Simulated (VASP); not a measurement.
# MnO (F-43m) in VASP: single point with LDA

Aim: the single point of MnO with LDA.

Everything below comes from runs of VASP 6.6.1. Logs are shortened: lines on timing, memory, paths and dates and some standing lists are left out, and cuts for length are marked.

## 1. The cell of the first run

It takes space group F-43m (No. 216, cubic). Conventional cell: a = 4.873 Å, b = 4.873 Å, c = 4.873 Å, α = 90.00°, β = 90.00°, γ = 90.00°. Mn (site symmetry -43m) has 4 O at 2.11 Å within 2.8 Å. Within 2.8 Å of O (site symmetry -43m) lie 4 Mn at 2.11 Å.

## 2. Single point, LDA

Input file INCAR:

```
ALGO = Normal ; EDIFF = 1E-6
ENCUT = 520 ; ISIF = 2
ISMEAR = 0 ; LASPH = T
LCHARG = T ; LELF = T
LREAL = F ; LVHAR = T
LWAVE = F ; NBANDS = 16
NELM = 80 ; PREC = Accurate
SIGMA = 0.05
```

Input file KPOINTS:

```
k-points
0
Gamma
  7 7 7
```

Input file POSCAR:

```
MnO
1.0
    0.0000000000      2.4365134300      2.4365134300
    2.4365134300      0.0000000000      2.4365134300
    2.4365134300      2.4365134300      0.0000000000
Mn O
1 1
Direct
    0.0000000000      0.0000000000      0.0000000000
    0.2500000000      0.2500000000      0.2500000000
```

Potentials or basis: VASP PAW LDA potentials, release 64 (Mn_pv, O).

Run with:

```
$ cat potpaw_LDA.64/Mn_pv/POTCAR potpaw_LDA.64/O/POTCAR > POTCAR
$ mpirun -np 1 vasp_std > vasp.out
```

OUTCAR:

```text
EDIFF = 1E-6
   ENCUT = 520
   ISIF = 2
   ISMEAR = 0
   LASPH = T
   LREAL = F
   NELM = 80
   PREC = Accurate

 ion  position               nearest neighbor table
   1  0.000  0.000  0.000-   2 2.11   2 2.11   2 2.11   2 2.11
   2  0.250  0.250  0.250-   1 2.11   1 2.11   1 2.11   1 2.11

  LATTYP: Found a face centered cubic cell.
 ALAT       =     4.8730268600

  Lattice vectors:

 A1 = (   0.0000000000,   2.4365134300,   2.4365134300)
 A2 = (   2.4365134300,   0.0000000000,   2.4365134300)
 A3 = (   2.4365134300,   2.4365134300,   0.0000000000)

Analysis of symmetry for initial positions (statically):
=====================================================================
 Subroutine PRICEL returns:
 Original cell was already a primitive cell.

 Routine SETGRP: Setting up the symmetry group for a
 face centered cubic supercell.

 Subroutine GETGRP returns: Found 24 space group operations
 (whereof 24 operations were pure point group operations)
 out of a pool of 48 trial point group operations.

The static configuration has the point symmetry T_d .

Analysis of symmetry for dynamics (positions and initial velocities):
=====================================================================
 Subroutine PRICEL returns:
 Original cell was already a primitive cell.

 Routine SETGRP: Setting up the symmetry group for a
 face centered cubic supercell.

 Subroutine GETGRP returns: Found 24 space group operations
 (whereof 24 operations were pure point group operations)
 out of a pool of 48 trial point group operations.

The dynamic configuration has the point symmetry T_d .

 Subroutine INISYM returns: Found 24 space group operations
 (whereof 24 operations are pure point group operations),
 and found     1 'primitive' translations

----------------------------------------------------------------------------------------

                                     Primitive cell

  volume of cell :      28.9292

  direct lattice vectors                    reciprocal lattice vectors
     0.000000000  2.436513430  2.436513430    -0.205211264  0.205211264  0.205211264
     2.436513430  0.000000000  2.436513430     0.205211264 -0.205211264  0.205211264
     2.436513430  2.436513430  0.000000000     0.205211264  0.205211264 -0.205211264

  length of vectors
     3.445750338  3.445750338  3.445750338     0.355436335  0.355436335  0.355436335

  position of ions in fractional coordinates (direct lattice)
     0.000000000  0.000000000  0.000000000
     0.250000000  0.250000000  0.250000000

  ion indices of the primitive-cell ions
   primitive index   ion index
                 1           1
                 2           2

----------------------------------------------------------------------------------------

 KPOINTS: k-points

Automatic generation of k-mesh.
 Grid dimensions read from file:
 generate k-points for:    7    7    7

 Generating k-lattice:

  Cartesian coordinates                     Fractional coordinates (reciprocal lattice)
    -0.029315895  0.029315895  0.029315895     0.142857143  0.000000000  0.000000000
     0.029315895 -0.029315895  0.029315895     0.000000000  0.142857143  0.000000000
     0.029315895  0.029315895 -0.029315895     0.000000000  0.000000000  0.142857143

  Length of vectors
     0.050776619  0.050776619  0.050776619

  Shift w.r.t. Gamma in fractional coordinates (k-lattice)
     0.000000000  0.000000000  0.000000000

 Subroutine IBZKPT returns following result:
 ===========================================

 Found     20 irreducible k-points:

 Following reciprocal coordinates:
            Coordinates               Weight
  0.000000  0.000000  0.000000      1.000000
  0.142857  0.000000  0.000000      8.000000
  0.285714  0.000000  0.000000      8.000000
  0.428571  0.000000  0.000000      8.000000
  0.142857  0.142857  0.000000      6.000000
  0.285714  0.142857  0.000000     24.000000
[... 12 lines left out ...]
 -0.428571  0.428571  0.142857     24.000000
 -0.285714  0.428571  0.142857     24.000000
   k-points           NKPTS =     20   k-points in BZ     NKDIM =     20   number of bands    NBANDS=     16
   number of dos      NEDOS =    301   number of ions     NIONS =      2
   total plane-waves  NPLWV =  21952
   dimension x,y,z NGX =    28 NGY =   28 NGZ =   28
   dimension x,y,z NGXF=    56 NGYF=   56 NGZF=   56
   ions per type =               1   1
   NGX,Y,Z   is equivalent  to a cutoff of  13.51, 13.51, 13.51 a.u.
   NGXF,Y,Z  is equivalent  to a cutoff of  27.02, 27.02, 27.02 a.u.
 SYSTEM =  unknown system
   PREC   = accura    normal or accurate (medium, high low for compatibility)
   ISTART =      0    job   : 0-new  1-cont  2-samecut
   ICHARG =      2    charge: 1-file 2-atom 10-const
   ISPIN  =      1    spin polarized calculation?
   LNONCOLLINEAR =      F non collinear calculations
   LSORBIT =      F    spin-orbit coupling
   LASPH  =      T    aspherical Exc in radial PAW
   ENCUT  =  520.0 eV  38.22 Ry    6.18 a.u.   6.41  6.41  6.41*2*pi/ulx,y,z
   NELM   =     80;   NELMIN=  2; NELMDL= -5     # of ELM steps
   EDIFF  = 0.1E-05   stopping-criterion for ELM
   LREAL  =      F    real-space projection
   EDIFFG = 0.1E-04   stopping-criterion for IOM
   NSW    =      0    number of steps for IOM
   IBRION =     -1    ionic relax: 0-MD 1-quasi-New 2-CG
   NFREE  =      0    steps in history (QN), initial steepest desc. (CG)
   ISIF   =      2    stress and relaxation
   ISYM   =      2    0-nonsym 1-usesym 2-fastsym
   POTIM  = 0.5000    time-step for ionic-motion
   TEBEG  =    0.0;   TEEND  =   0.0 temperature during run
   PSTRESS=    0.0 pullay stress
   NELECT =      19.0000    total number of electrons
   NUPDOWN=      -1.0000    fix difference up-down
   EMIN   =  10.00;   EMAX   =-10.00  energy-range for DOS
   EFERMI =   0.00;   METHOD = LEGACY
   ISMEAR =     0;   SIGMA  =   0.05  broadening in eV -4-tet -1-fermi 0-gaus
   EFERMI_NEDOS =   21; number of points for ismear=-14 and -15
   IALGO  =     38    algorithm
   IMIX   =      4    mixing-type and parameters
     AMIX     =   0.40;   BMIX     =  1.00
     AMIX_MAG =   1.60;   BMIX_MAG =  1.00
  volume/ion in A,a.u.               =      14.46        97.61
  Fermi-wavevector in a.u.,A,eV,Ry     =   1.423029  2.689136 27.551972  2.025013
  Thomas-Fermi vector in A             =   2.543670
   LORBIT       =      0    0 simple, 1 ext, 2 COOP (PROOUT), +10 PAW based schemes
   GGA     = CA    functional components
   LHFCALC =     F    Hartree Fock is set to
   AEXX    =    0.0000 exact exchange contribution
   IVDW    =     0    specifies the selected vdW correction
   LEPSILON=     F    determine dielectric tensor
   LRPA    =     F    only Hartree local field effects (RPA)
 non-spin polarized calculation
 Gauss-broadening in eV      SIGMA  =   0.05
  energy-cutoff  :      520.00
  volume of cell :       28.93
 maximum number of plane-waves:       793
 NGX is ok and might be reduce to    28
   NGX = 13   NGY = 13   NGZ = 13

 number of electron      19.0000007 magnetization

 Free energy of the ion-electron system (eV)
  ---------------------------------------------------
  ext. energy  EPLUGINS =         0.00000000
  ---------------------------------------------------
  free energy    TOTEN  =       -15.82155527 eV

  energy without entropy =      -15.81109072  energy(sigma->0) =      -15.81632299

 E-fermi :   3.8402     XC(G=0): -10.8192

 val. band max:        3.8314124087   @ k =  -0.2857   0.1429   0.0000
 cond. band min:       3.8488278783   @ k =   0.4286   0.2857   0.0000
 fundamental gap:      0.0174154696
 Fermi energy:         3.8401659203

 k-point     1 :       0.0000    0.0000    0.0000
  band No.  band energies     occupation
      1     -43.7411      2.00000
      2     -43.7411      2.00000
      3     -43.7411      2.00000
      4     -15.1386      2.00000
      5      -1.2037      2.00000
      6      -1.2037      2.00000
[... 8 lines left out ...]
     15      16.5662      0.00000
     16      16.5662      0.00000

 k-point     2 :       0.1429    0.0000    0.0000
  band No.  band energies     occupation
      1     -43.7461      2.00000
      2     -43.7419      2.00000
      3     -43.7419      2.00000
      4     -15.0691      2.00000
      5      -1.5036      2.00000
      6      -1.1589      2.00000
[... 8 lines left out ...]
     15      16.6691      0.00000
     16      16.6691      0.00000

 k-point     3 :       0.2857    0.0000    0.0000
  band No.  band energies     occupation
      1     -43.7571      2.00000
      2     -43.7436      2.00000
      3     -43.7436      2.00000
      4     -14.9111      2.00000
      5      -1.9437      2.00000
      6      -1.0666      2.00000
[... 8 lines left out ...]
     15      16.5673      0.00000
     16      16.5673      0.00000

 k-point     4 :       0.4286    0.0000    0.0000
  band No.  band energies     occupation
      1     -43.7659      2.00000
      2     -43.7450      2.00000
      3     -43.7450      2.00000
      4     -14.7835      2.00000
      5      -2.1498      2.00000
      6      -1.0028      2.00000
[... 8 lines left out ...]
     15      16.2521      0.00000
     16      16.2521      0.00000
[... 248 lines left out ...]
 k-point    18 :      -0.4286    0.2857    0.1429
  band No.  band energies     occupation
      1     -43.7628      2.00000
      2     -43.7527      2.00000
      3     -43.7475      2.00000
      4     -14.7097      2.00000
      5      -1.8572      2.00000
      6      -1.2891      2.00000
[... 8 lines left out ...]
     15      13.3954      0.00000
     16      15.5409      0.00000

 k-point    19 :      -0.4286    0.4286    0.1429
  band No.  band energies     occupation
      1     -43.7637      2.00000
      2     -43.7530      2.00000
      3     -43.7501      2.00000
      4     -14.6708      2.00000
      5      -2.0057      2.00000
      6      -1.0736      2.00000
[... 8 lines left out ...]
     15      13.0609      0.00000
     16      14.7474      0.00000

 k-point    20 :      -0.2857    0.4286    0.1429
  band No.  band energies     occupation
      1     -43.7616      2.00000
      2     -43.7564      2.00000
      3     -43.7497      2.00000
      4     -14.6604      2.00000
      5      -1.7247      2.00000
      6      -1.3678      2.00000
[... 8 lines left out ...]
     15      12.3422      0.00000
     16      14.5462      0.00000

------------------------ aborting loop because EDIFF is reached ----------------------------------------

  FORCE on cell =-STRESS in cart. coord.  units (eV):
  Direction    XX          YY          ZZ          XY          YZ          ZX
  --------------------------------------------------------------------------------------
  -------------------------------------------------------------------------------------
  Total       -7.7736143     -7.7736143     -7.7736143      0.0000000     -0.0000000      0.0000000
  in kB     -430.5237823   -430.5237823   -430.5237823      0.0000000     -0.0000000      0.0000000
  external PRESSURE =    -430.5237823 kB  Pullay stress =       0.0000000 kB

 VOLUME and BASIS-vectors are now :
 -----------------------------------------------------------------------------
  energy-cutoff  :      520.00
  volume of cell :       28.93
      direct lattice vectors                 reciprocal lattice vectors
     0.000000000  2.436513430  2.436513430    -0.205211264  0.205211264  0.205211264
     2.436513430  0.000000000  2.436513430     0.205211264 -0.205211264  0.205211264
     2.436513430  2.436513430  0.000000000     0.205211264  0.205211264 -0.205211264

 POSITION                                       TOTAL-FORCE (eV/Angst)
 -----------------------------------------------------------------------------------
      0.00000      0.00000      0.00000        -0.000000     -0.000000     -0.000000
      1.21826      1.21826      1.21826         0.000000      0.000000      0.000000
 -----------------------------------------------------------------------------------
    total drift:                                0.000000      0.000000      0.000000

  FREE ENERGIE OF THE ION-ELECTRON SYSTEM (eV)
  ---------------------------------------------------
  free  energy   TOTEN  =       -15.8215552716 eV

  energy  without entropy=      -15.8110907151  energy(sigma->0) =      -15.81632299
```

Run time: 26 s. Hardware: 1 thread of AMD EPYC 7R13, shared host; peak memory 0.11 GiB.

What came out:

- Free energy: -15.8216 eV
- Pressure: -43.1 GPa

Caveat: an odd number of electrons without spin polarisation forces a metal; a magnetic or distorted state may lie lower; the run has no spin polarisation; semilocal functionals often make such compounds metallic where correlation or magnetic order opens a gap, which also shifts bond lengths. With open d or f shells a metallic result of LDA can be an artefact of self-interaction; +U or a hybrid may open a gap.
